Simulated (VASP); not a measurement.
# Ta (Im-3m) in VASP: single point with RPBE

Aim: the single point of Ta with RPBE.

All numbers are computed with VASP 6.6.1; they aren't measurements. Logs are shortened: lines on timing, memory, paths and dates and some standing lists are left out, and cuts for length are marked.

## (1) The cell of the first run

The structure is cubic, space group Im-3m (No. 229). The conventional cell has a = 3.340 Å, b = 3.340 Å, c = 3.340 Å, α = 90.00°, β = 90.00°, γ = 90.00°. Ta (site symmetry m-3m) has 14 Ta at 2.89 to 3.34 Å within 3.8 Å.

## (2) Single point, RPBE

Contents of INCAR:

```
PREC = Accurate ; ENCUT = 500
EDIFF = 1E-6 ; ISMEAR = -1
SIGMA = 0.05 ; LREAL = F
LASPH = T ; NELM = 120
ALGO = Normal ; ISIF = 2
LWAVE = F ; LCHARG = F
GGA = RP ; NBANDS = 12
GGA_COMPAT = F
```

Contents of KPOINTS:

```
Automatic mesh
0
Gamma
  19 19 19
```

Contents of POSCAR:

```
Ta
1.0
   -1.6697789597      1.6697789597      1.6697789597
    1.6697789597     -1.6697789597      1.6697789597
    1.6697789597      1.6697789597     -1.6697789597
Ta
1
Direct
    0.0000000000      0.0000000000      0.0000000000
```

Potentials or basis: VASP PAW PBE potentials, release 64 (Ta_pv).

Run with:

```bash
$ cat potpaw_PBE.64/Ta_pv/POTCAR > POTCAR
$ mpirun -np 1 vasp_std > vasp.out
```

OUTCAR:

```text
PREC = Accurate
   ENCUT = 500
   EDIFF = 1E-6
   ISMEAR = -1
   LREAL = F
   LASPH = T
   NELM = 120
   ISIF = 2
   GGA = RP

 ion  position               nearest neighbor table
   1  0.000  0.000  0.000-

  LATTYP: Found a body centered cubic cell.
 ALAT       =     3.3395579194

  Lattice vectors:

 A1 = (  -1.6697789597,   1.6697789597,   1.6697789597)
 A2 = (   1.6697789597,  -1.6697789597,   1.6697789597)
 A3 = (   1.6697789597,   1.6697789597,  -1.6697789597)

Analysis of symmetry for initial positions (statically):
=====================================================================
 Subroutine PRICEL returns:
 Original cell was already a primitive cell.

 Routine SETGRP: Setting up the symmetry group for a
 body centered cubic supercell.

 Subroutine GETGRP returns: Found 48 space group operations
 (whereof 48 operations were pure point group operations)
 out of a pool of 48 trial point group operations.

The static configuration has the point symmetry O_h .

Analysis of symmetry for dynamics (positions and initial velocities):
=====================================================================
 Subroutine PRICEL returns:
 Original cell was already a primitive cell.

 Routine SETGRP: Setting up the symmetry group for a
 body centered cubic supercell.

 Subroutine GETGRP returns: Found 48 space group operations
 (whereof 48 operations were pure point group operations)
 out of a pool of 48 trial point group operations.

The dynamic configuration has the point symmetry O_h .

 Subroutine INISYM returns: Found 48 space group operations
 (whereof 48 operations are pure point group operations),
 and found     1 'primitive' translations

----------------------------------------------------------------------------------------

                                     Primitive cell

  volume of cell :      18.6225

  direct lattice vectors                    reciprocal lattice vectors
    -1.669778960  1.669778960  1.669778960     0.000000000  0.299440831  0.299440831
     1.669778960 -1.669778960  1.669778960     0.299440831  0.000000000  0.299440831
     1.669778960  1.669778960 -1.669778960     0.299440831  0.299440831  0.000000000

  length of vectors
     2.892141996  2.892141996  2.892141996     0.423473285  0.423473285  0.423473285

  position of ions in fractional coordinates (direct lattice)
     0.000000000  0.000000000  0.000000000

  ion indices of the primitive-cell ions
   primitive index   ion index
                 1           1
[... 79 lines left out ...]
   ISYM   =      2    0-nonsym 1-usesym 2-fastsym
   POTIM  = 0.5000    time-step for ionic-motion
   TEBEG  =    0.0;   TEEND  =   0.0 temperature during run
   PSTRESS=    0.0 pullay stress
   NELECT =      11.0000    total number of electrons
   NUPDOWN=      -1.0000    fix difference up-down
   EMIN   =  10.00;   EMAX   =-10.00  energy-range for DOS
   EFERMI =   0.00;   METHOD = LEGACY
   ISMEAR =    -1;   SIGMA  =   0.05  broadening in eV -4-tet -1-fermi 0-gaus
   EFERMI_NEDOS =   21; number of points for ismear=-14 and -15
   IALGO  =     38    algorithm
   IMIX   =      4    mixing-type and parameters
     AMIX     =   0.40;   BMIX     =  1.00
     AMIX_MAG =   1.60;   BMIX_MAG =  1.00
  volume/ion in A,a.u.               =      18.62       125.67
  Fermi-wavevector in a.u.,A,eV,Ry     =   1.373599  2.595726 25.671135  1.886775
  Thomas-Fermi vector in A             =   2.499102
   LORBIT       =      0    0 simple, 1 ext, 2 COOP (PROOUT), +10 PAW based schemes
   GGA     = RP    functional components
   LHFCALC =     F    Hartree Fock is set to
   AEXX    =    0.0000 exact exchange contribution
   IVDW    =     0    specifies the selected vdW correction
   LEPSILON=     F    determine dielectric tensor
   LRPA    =     F    only Hartree local field effects (RPA)
 non-spin polarized calculation
  energy-cutoff  :      500.00
  volume of cell :       18.62
 maximum number of plane-waves:       482
 NGX is ok and might be reduce to    24

 number of electron      10.9999999 magnetization

 Free energy of the ion-electron system (eV)
  ---------------------------------------------------
  ext. energy  EPLUGINS =         0.00000000
  ---------------------------------------------------
  free energy    TOTEN  =       -11.31937259 eV

  energy without entropy =      -11.30813612  energy(sigma->0) =      -11.31375435

 E-fermi :   5.2951     XC(G=0): -12.3951

 val. band max:        5.2929968457   @ k =  -0.4211  -0.4211   0.2105
 cond. band min:       5.2971054342   @ k =  -0.3684   0.4737   0.1579
 fundamental gap:      0.0041085885
 Fermi energy:         5.2950838181

 k-point     1 :       0.0000    0.0000    0.0000
  band No.  band energies     occupation
      1     -27.9328      2.00000
      2     -27.9328      2.00000
      3     -27.9328      2.00000
      4      -2.4767      2.00000
      5       6.0567      0.00000
      6       6.0567      0.00000
      7       6.0567      0.00000
      8       9.2179      0.00000
      9       9.2179      0.00000
     10      20.1264      0.00000
     11      20.1264      0.00000
     12      20.1264      0.00000
[... 331 lines left out ...]
 k-point    24 :       0.3158    0.1053    0.0000
  band No.  band energies     occupation
      1     -28.8060      2.00000
      2     -28.2437      2.00000
      3     -27.9787      2.00000
      4       1.2401      2.00000
      5       4.1798      2.00000
      6       5.1729      1.84034
      7       8.8373      0.00000
      8       9.9620      0.00000
      9      11.4620      0.00000
     10      17.7947      0.00000
     11      19.0566      0.00000
     12      19.9470      0.00000

 [... further k-points ...]

------------------------ aborting loop because EDIFF is reached ----------------------------------------

  FORCE on cell =-STRESS in cart. coord.  units (eV):
  Direction    XX          YY          ZZ          XY          YZ          ZX
  --------------------------------------------------------------------------------------
  -------------------------------------------------------------------------------------
  Total        0.0063337      0.0063337      0.0063337      0.0000000      0.0000000     -0.0000000
  in kB        0.5449209      0.5449209      0.5449209      0.0000000      0.0000000     -0.0000000
  external PRESSURE =       0.5449209 kB  Pullay stress =       0.0000000 kB

 VOLUME and BASIS-vectors are now :
 -----------------------------------------------------------------------------
  energy-cutoff  :      500.00
  volume of cell :       18.62
      direct lattice vectors                 reciprocal lattice vectors
    -1.669778960  1.669778960  1.669778960     0.000000000  0.299440831  0.299440831
     1.669778960 -1.669778960  1.669778960     0.299440831  0.000000000  0.299440831
     1.669778960  1.669778960 -1.669778960     0.299440831  0.299440831  0.000000000

 POSITION                                       TOTAL-FORCE (eV/Angst)
 -----------------------------------------------------------------------------------
      0.00000      0.00000      0.00000        -0.000000      0.000000      0.000000
 -----------------------------------------------------------------------------------
    total drift:                                0.000000      0.000000      0.000000

  FREE ENERGIE OF THE ION-ELECTRON SYSTEM (eV)
  ---------------------------------------------------
  free  energy   TOTEN  =       -11.3193725921 eV

  energy  without entropy=      -11.3081361175  energy(sigma->0) =      -11.31375435
```

OSZICAR:

```text
N       E                     dE             d eps       ncg     rms          rms(c)
DAV:   1     0.599782898964E+02    0.59978E+02   -0.59423E+03  5280   0.841E+02
DAV:   2    -0.107699408503E+02   -0.70748E+02   -0.68983E+02  5908   0.239E+02
DAV:   3    -0.117762179089E+02   -0.10063E+01   -0.99817E+00  6356   0.271E+01
DAV:   4    -0.117789914483E+02   -0.27735E-02   -0.27733E-02  5820   0.159E+00
DAV:   5    -0.117790019940E+02   -0.10546E-04   -0.10546E-04  6424   0.911E-02    0.125E+01
DAV:   6    -0.114251965062E+02    0.35381E+00   -0.29547E-01  6216   0.593E+00    0.604E+00
DAV:   7    -0.113195379916E+02    0.10566E+00   -0.26946E-01  6064   0.527E+00    0.392E-01
DAV:   8    -0.113193862128E+02    0.15178E-03   -0.99145E-03  5824   0.750E-01    0.143E-01
DAV:   9    -0.113193819063E+02    0.43066E-05   -0.14597E-04  6228   0.133E-01    0.289E-02
DAV:  10    -0.113193722393E+02    0.96670E-05   -0.40368E-06  5832   0.219E-02    0.272E-03
DAV:  11    -0.113193725921E+02   -0.35280E-06   -0.21319E-07  3428   0.514E-03
   1 F= -.11319373E+02 E0= -.11313754E+02  d E =-.112365E-01
```

It took 38 s on 1 thread of Intel Xeon 8481C, shared host; peak memory 0.17 GiB.

Results:

```yaml
Free_energy: -11.3194 eV
Pressure: 0.1 GPa
Band_gap_on_the_k_mesh: zero (an odd number of electrons rules out a gap without spin polarisation)
```

Caveat: the PAW data sets were made with another functional, which shifts forces and pressure a little; spin-orbit coupling is left out, which moves the levels of the heavy elements.
